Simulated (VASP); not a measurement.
Input of a VASP 6.6.1 run:

File INCAR:

```
ALGO = Normal ; DIPOL = 0.5 0.5 0.386
EDIFF = 1E-6 ; ENCUT = 400
GGA = PE ; GGA_COMPAT = F
IDIPOL = 3 ; ISIF = 2
ISMEAR = 0 ; IVDW = 12
LASPH = T ; LCHARG = F
LDIPOL = T ; LREAL = F
LWAVE = F ; NBANDS = 26
NELM = 120 ; NELMDL = -8
PREC = Accurate ; SIGMA = 0.05
```

Contents of KPOINTS:

```
k-points
0
Gamma
  6 6 1
```

File POSCAR:

```
CdTe
1.0
    4.6795476115      0.0000000000      0.0000000000
   -2.3397738057      4.0526071098      0.0000000000
    0.0000000000      0.0000000000     18.5598975116
Cd Te
2 2
Direct
    0.3333333333      0.6666666667      0.2710116666
    1.0000000000      1.0000000000      0.5285534312
    0.6666666667      0.3333333333      0.2424582354
    0.6666666667      1.3333333333      0.5000000000
```

Potentials or basis: VASP PAW PBE potentials, release 64 (Cd, Te).

The run is started by

```bash
$ cat potpaw_PBE.64/Cd/POTCAR potpaw_PBE.64/Te/POTCAR > POTCAR
$ mpirun -np 1 vasp_std > vasp.out
```

Problem. Predict the band gap on the k mesh.

Solution. 0.61 eV.

Problem. What does it give for the largest force?

Solution. 0.076 eV/Å.

Problem. Estimate the dispersion energy per atom.

Solution. -0.194 eV.

Forces on the atoms (eV/Å):
```
Cd   0.000  0.000  0.076
Cd   0.000  0.000  0.000
Te   0.000  0.000 -0.006
Te   0.000  0.000 -0.071
```

Caveat: the cell differs from its parent crystal (layers slid over each other); semilocal functionals underestimate gaps, and a narrow one can read as zero; spin-orbit coupling is left out, which moves the levels of the heavy elements.

Run time: the PBE+D3(BJ) single point behind this (4 atoms in its input) took 88 s (wall time) on one MPI rank of Intel Xeon 8481C. The host was shared, so the time is rough.
